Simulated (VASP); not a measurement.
# TaRe (Cmmm) in VASP: single point with LDA

Aim: the single point of TaRe with LDA.

All numbers are computed with VASP 6.6.1; they aren't measurements. Logs are shortened: lines on timing, memory, paths and dates and some standing lists are left out, and cuts for length are marked.

## 1. The cell of the first run

It takes space group Cmmm (No. 65, orthorhombic). Conventional cell: a = 3.193 Å, b = 4.579 Å, c = 4.444 Å, α = 90.00°, β = 90.00°, γ = 90.00°. Ta (site symmetry mmm) has 8 Re at 2.74 to 3.19 Å and 6 Ta at 2.79 to 3.19 Å within 3.6 Å. Re (site symmetry mmm) has 8 Ta at 2.74 to 3.19 Å and 6 Re at 2.79 to 3.19 Å within 3.6 Å.

## 2. Single point, LDA

INCAR

```
SYSTEM = TaRe
PREC = Accurate ; ENCUT = 560
EDIFF = 1E-6 ; ISMEAR = 0
SIGMA = 0.1 ; LREAL = .False.
LASPH = .True. ; NELM = 120
ALGO = Normal ; ISIF = 2
LWAVE = .False. ; LCHARG = .False.
GGA = CA ; NBANDS = 21
GGA_COMPAT = .False.
```

KPOINTS

```
Automatic mesh
0
Gamma
  6 6 4
  0 0 0
```

POSCAR

```
TaRe
1.0
    1.5963327900     -2.2893158474      0.0000000000
    1.5963327900      2.2893158474      0.0000000000
    0.0000000000      0.0000000000      4.4440933868
Ta Re
1 1
Direct
    0.5000000000      0.5000000000      0.5000000000
    0.0000000000      0.0000000000      0.0000000000
```

Potentials or basis: VASP PAW LDA potentials, release 64 (Ta_sv_GW, Re_sv_GW).

Launch:

```console
cat potpaw_LDA.64/Ta_sv_GW/POTCAR potpaw_LDA.64/Re_sv_GW/POTCAR > POTCAR
mpirun -np 1 vasp_std > vasp.out
```

OUTCAR:

```text
SYSTEM = TaRe
   PREC = Accurate
   ENCUT = 560
   EDIFF = 1E-6
   ISMEAR = 0
   LREAL = .False.
   LASPH = .True.
   NELM = 120
   ISIF = 2
   GGA = CA

 ion  position               nearest neighbor table
   1  0.500  0.500  0.500-   2 2.74   2 2.74   2 2.74   2 2.74   2 3.19   2 3.19   2 3.19   2 3.19

   2  0.000  0.000  0.000-   1 2.74   1 2.74   1 2.74   1 2.74   1 3.19   1 3.19   1 3.19   1 3.19

  LATTYP: Found a base centered orthorhombic cell.
 ALAT       =     3.1926655800
 B/A-ratio  =     1.4341093923
 C/A-ratio  =     1.3919695864

  Lattice vectors:

 A1 = (   1.5963327900,  -2.2893158474,   0.0000000000)
 A2 = (   1.5963327900,   2.2893158474,   0.0000000000)
 A3 = (   0.0000000000,   0.0000000000,   4.4440933868)

Analysis of symmetry for initial positions (statically):
=====================================================================
 Subroutine PRICEL returns:
 Original cell was already a primitive cell.

 Routine SETGRP: Setting up the symmetry group for a
 base centered orthorhombic supercell.

 Subroutine GETGRP returns: Found  8 space group operations
 (whereof  8 operations were pure point group operations)
 out of a pool of  8 trial point group operations.

The static configuration has the point symmetry D_2h.

Analysis of symmetry for dynamics (positions and initial velocities):
=====================================================================
 Subroutine PRICEL returns:
 Original cell was already a primitive cell.

 Routine SETGRP: Setting up the symmetry group for a
 base centered orthorhombic supercell.

 Subroutine GETGRP returns: Found  8 space group operations
 (whereof  8 operations were pure point group operations)
 out of a pool of  8 trial point group operations.

The dynamic configuration has the point symmetry D_2h.

 Subroutine INISYM returns: Found  8 space group operations
 (whereof  8 operations are pure point group operations),
 and found     1 'primitive' translations

----------------------------------------------------------------------------------------

                                     Primitive cell

  volume of cell :      32.4820

  direct lattice vectors                    reciprocal lattice vectors
     1.596332790 -2.289315847  0.000000000     0.313217897 -0.218405862  0.000000000
     1.596332790  2.289315847  0.000000000     0.313217897  0.218405862  0.000000000
     0.000000000  0.000000000  4.444093387     0.000000000  0.000000000  0.225017774

  length of vectors
     2.790921967  2.790921967  4.444093387     0.381846267  0.381846267  0.225017774

  position of ions in fractional coordinates (direct lattice)
     0.500000000  0.500000000  0.500000000
     0.000000000  0.000000000  0.000000000

  ion indices of the primitive-cell ions
   primitive index   ion index
                 1           1
                 2           2

----------------------------------------------------------------------------------------

 KPOINTS: Automatic mesh

Automatic generation of k-mesh.
 Grid dimensions read from file:
 generate k-points for:    6    6    4

 Generating k-lattice:

  Cartesian coordinates                     Fractional coordinates (reciprocal lattice)
     0.052202983 -0.036400977  0.000000000     0.166666667 -0.000000000  0.000000000
     0.052202983  0.036400977  0.000000000    -0.000000000  0.166666667  0.000000000
     0.000000000  0.000000000  0.056254443     0.000000000  0.000000000  0.250000000

  Length of vectors
     0.063641044  0.063641044  0.056254443

  Shift w.r.t. Gamma in fractional coordinates (k-lattice)
     0.000000000  0.000000000  0.000000000

 Subroutine IBZKPT returns following result:
 ===========================================

 Found     39 irreducible k-points:

 Following reciprocal coordinates:
            Coordinates               Weight
  0.000000  0.000000  0.000000      1.000000
  0.166667  0.000000  0.000000      4.000000
  0.333333  0.000000  0.000000      4.000000
  0.500000  0.000000  0.000000      2.000000
  0.166667  0.166667  0.000000      2.000000
  0.333333  0.166667  0.000000      4.000000
[... 16 lines left out ...]
  0.333333  0.333333  0.250000      4.000000
  0.500000  0.333333  0.250000      8.000000
 [... further k-points ...]
   k-points           NKPTS =     39   k-points in BZ     NKDIM =     39   number of bands    NBANDS=     21
   number of dos      NEDOS =    301   number of ions     NIONS =      2
   total plane-waves  NPLWV =  20736
   dimension x,y,z NGX =    24 NGY =   24 NGZ =   36
   dimension x,y,z NGXF=    48 NGYF=   48 NGZF=   72
   ions per type =               1   1
   NGX,Y,Z   is equivalent  to a cutoff of  14.30, 14.30, 13.47 a.u.
   NGXF,Y,Z  is equivalent  to a cutoff of  28.59, 28.59, 26.93 a.u.
 SYSTEM =  TaRe
   PREC   = accura    normal or accurate (medium, high low for compatibility)
   ISTART =      0    job   : 0-new  1-cont  2-samecut
   ICHARG =      2    charge: 1-file 2-atom 10-const
   ISPIN  =      1    spin polarized calculation?
   LNONCOLLINEAR =      F non collinear calculations
   LSORBIT =      F    spin-orbit coupling
   LASPH  =      T    aspherical Exc in radial PAW
   ENCUT  =  560.0 eV  41.16 Ry    6.42 a.u.   5.39  5.39  8.57*2*pi/ulx,y,z
   NELM   =    120;   NELMIN=  2; NELMDL= -5     # of ELM steps
   EDIFF  = 0.1E-05   stopping-criterion for ELM
   LREAL  =      F    real-space projection
   EDIFFG = 0.1E-04   stopping-criterion for IOM
   NSW    =      0    number of steps for IOM
   IBRION =     -1    ionic relax: 0-MD 1-quasi-New 2-CG
   NFREE  =      0    steps in history (QN), initial steepest desc. (CG)
   ISIF   =      2    stress and relaxation
   ISYM   =      2    0-nonsym 1-usesym 2-fastsym
   POTIM  = 0.5000    time-step for ionic-motion
   TEBEG  =    0.0;   TEEND  =   0.0 temperature during run
   PSTRESS=    0.0 pullay stress
   NELECT =      28.0000    total number of electrons
   NUPDOWN=      -1.0000    fix difference up-down
   EMIN   =  10.00;   EMAX   =-10.00  energy-range for DOS
   EFERMI =   0.00;   METHOD = LEGACY
   ISMEAR =     0;   SIGMA  =   0.10  broadening in eV -4-tet -1-fermi 0-gaus
   EFERMI_NEDOS =   21; number of points for ismear=-14 and -15
   IALGO  =     38    algorithm
   IMIX   =      4    mixing-type and parameters
     AMIX     =   0.40;   BMIX     =  1.00
     AMIX_MAG =   1.60;   BMIX_MAG =  1.00
  volume/ion in A,a.u.               =      16.24       109.60
  Fermi-wavevector in a.u.,A,eV,Ry     =   1.558045  2.944279 33.028211  2.427505
  Thomas-Fermi vector in A             =   2.661607
   LORBIT       =      0    0 simple, 1 ext, 2 COOP (PROOUT), +10 PAW based schemes
   GGA     = CA    functional components
   LHFCALC =     F    Hartree Fock is set to
   AEXX    =    0.0000 exact exchange contribution
   IVDW    =     0    specifies the selected vdW correction
   LEPSILON=     F    determine dielectric tensor
   LRPA    =     F    only Hartree local field effects (RPA)
 non-spin polarized calculation
 Gauss-broadening in eV      SIGMA  =   0.10
  energy-cutoff  :      560.00
  volume of cell :       32.48
 maximum number of plane-waves:       994
 NGX is ok and might be reduce to    24

 number of electron      28.0000002 magnetization

 Free energy of the ion-electron system (eV)
  ---------------------------------------------------
  ext. energy  EPLUGINS =         0.00000000
  ---------------------------------------------------
  free energy    TOTEN  =       -31.05213701 eV

  energy without entropy =      -31.04393679  energy(sigma->0) =      -31.04803690

 E-fermi :  12.0700     XC(G=0): -13.8501

 val. band max:       12.0237813017   @ k =   0.1667   0.0000   0.2500
 cond. band min:      12.0713923109   @ k =  -0.3333   0.3333   0.5000
 fundamental gap:      0.0476110092
 Fermi energy:        12.0700176228

 k-point     1 :       0.0000    0.0000    0.0000
  band No.  band energies     occupation
      1     -67.9360      2.00000
      2     -55.3094      2.00000
      3     -30.0056      2.00000
      4     -29.7832      2.00000
      5     -29.6267      2.00000
      6     -22.0893      2.00000
[... 13 lines left out ...]
     20      18.5810      0.00000
     21      23.3993      0.00000

 k-point     2 :       0.1667    0.0000    0.0000
  band No.  band energies     occupation
      1     -67.9266      2.00000
      2     -55.2889      2.00000
      3     -29.9795      2.00000
      4     -29.8876      2.00000
      5     -29.6831      2.00000
      6     -22.0735      2.00000
[... 13 lines left out ...]
     20      20.0339      0.00000
     21      21.9701      0.00000

 k-point     3 :       0.3333    0.0000    0.0000
  band No.  band energies     occupation
      1     -67.9077      2.00000
      2     -55.2477      2.00000
      3     -30.1665      2.00000
      4     -29.9269      2.00000
      5     -29.7170      2.00000
      6     -22.3326      2.00000
[... 13 lines left out ...]
     20      20.0733      0.00000
     21      23.2665      0.00000

 k-point     4 :       0.5000    0.0000    0.0000
  band No.  band energies     occupation
      1     -67.8982      2.00000
      2     -55.2270      2.00000
      3     -30.3095      2.00000
      4     -29.9003      2.00000
      5     -29.7262      2.00000
      6     -22.5945      2.00000
[... 13 lines left out ...]
     20      20.1210      0.00000
     21      22.1879      0.00000

 k-point     5 :       0.1667    0.1667    0.0000
  band No.  band energies     occupation
      1     -67.9158      2.00000
      2     -55.2652      2.00000
      3     -29.9638      2.00000
      4     -29.9446      2.00000
      5     -29.7996      2.00000
      6     -22.0655      2.00000
[... 13 lines left out ...]
     20      19.8094      0.00000
     21      22.0737      0.00000
[... 382 lines left out ...]
     20      18.5134      0.00000
     21      23.9431      0.00000

 k-point    22 :      -0.1667    0.1667    0.2500
  band No.  band energies     occupation
      1     -67.9197      2.00000
      2     -55.2750      2.00000
      3     -29.9568      2.00000
      4     -29.8550      2.00000
      5     -29.8105      2.00000
      6     -22.0797      2.00000
[... 13 lines left out ...]
     20      16.5456      0.00000
     21      24.8793      0.00000

 k-point    23 :       0.3333    0.3333    0.2500
  band No.  band energies     occupation
      1     -67.8831      2.00000
      2     -55.1946      2.00000
      3     -30.1550      2.00000
      4     -30.1119      2.00000
      5     -29.8806      2.00000
      6     -22.3292      2.00000
[... 13 lines left out ...]
     20      19.8446      0.00000
     21      22.1455      0.00000

 k-point    24 :       0.5000    0.3333    0.2500
  band No.  band energies     occupation
      1     -67.8775      2.00000
      2     -55.1834      2.00000
      3     -30.2731      2.00000
      4     -30.0461      2.00000
      5     -29.8721      2.00000
      6     -22.5293      2.00000
[... 13 lines left out ...]
     20      20.1749      0.00000
     21      21.7245      0.00000

 [... further k-points ...]

------------------------ aborting loop because EDIFF is reached ----------------------------------------

  FORCE on cell =-STRESS in cart. coord.  units (eV):
  Direction    XX          YY          ZZ          XY          YZ          ZX
  --------------------------------------------------------------------------------------
  -------------------------------------------------------------------------------------
  Total       -2.9981682     -1.8882373     -2.0575891     -0.0000000      0.0000000      0.0000000
  in kB     -147.8850418    -93.1375556   -101.4908527     -0.0000000      0.0000000      0.0000000
  external PRESSURE =    -114.1711500 kB  Pullay stress =       0.0000000 kB

 VOLUME and BASIS-vectors are now :
 -----------------------------------------------------------------------------
  energy-cutoff  :      560.00
  volume of cell :       32.48
      direct lattice vectors                 reciprocal lattice vectors
     1.596332790 -2.289315847  0.000000000     0.313217897 -0.218405862  0.000000000
     1.596332790  2.289315847  0.000000000     0.313217897  0.218405862  0.000000000
     0.000000000  0.000000000  4.444093387     0.000000000  0.000000000  0.225017774

 POSITION                                       TOTAL-FORCE (eV/Angst)
 -----------------------------------------------------------------------------------
      1.59633      0.00000      2.22205         0.000000      0.000000      0.000000
      0.00000      0.00000      0.00000         0.000000      0.000000      0.000000
 -----------------------------------------------------------------------------------
    total drift:                                0.000000     -0.000000     -0.000000

  FREE ENERGIE OF THE ION-ELECTRON SYSTEM (eV)
  ---------------------------------------------------
  free  energy   TOTEN  =       -31.0521370120 eV

  energy  without entropy=      -31.0439367928  energy(sigma->0) =      -31.04803690
```

Run time: 31 s. Hardware: 1 thread of Intel Xeon Platinum 8259CL at 2.50GHz (Skylake/Cascade Lake), shared host; peak memory 0.17 GiB.

Results:

```
Free energy            : -31.0521 eV
Pressure               : -11.4 GPa
Band gap on the k mesh : zero (bands 14 and 15 overlap by 2.92 eV)
```

Levels at points of the mesh, in eV from the Fermi level:
```csv
k point,band 12,band 13,band 14,band 15,band 16,band 17
"(0.00, 0.00, 0.00)",-1.62,-1.34,-0.60,1.03,1.05,1.12
"(0.50, 0.00, 0.00)",-2.49,-2.46,-1.73,0.39,1.49,2.97
"(0.50, 0.50, 0.00)",-3.62,0.55,2.15,3.29,3.35,4.94
"(0.00, 0.00, 0.50)",-2.25,-1.37,-0.91,0.08,0.20,0.89
"(0.50, 0.00, 0.50)",-3.10,0.45,1.23,1.25,1.27,3.42
"(0.50, 0.50, 0.50)",-3.21,-1.47,-0.77,0.32,1.15,3.41
```

Caveat: the k points lie up to 0.40 Å⁻¹ apart, too coarse for converged energies and pressures of a metal; spin-orbit coupling is left out, which moves the levels of the heavy elements.

The gap in the log of VASP goes by the Fermi energy; the results here count the filled bands.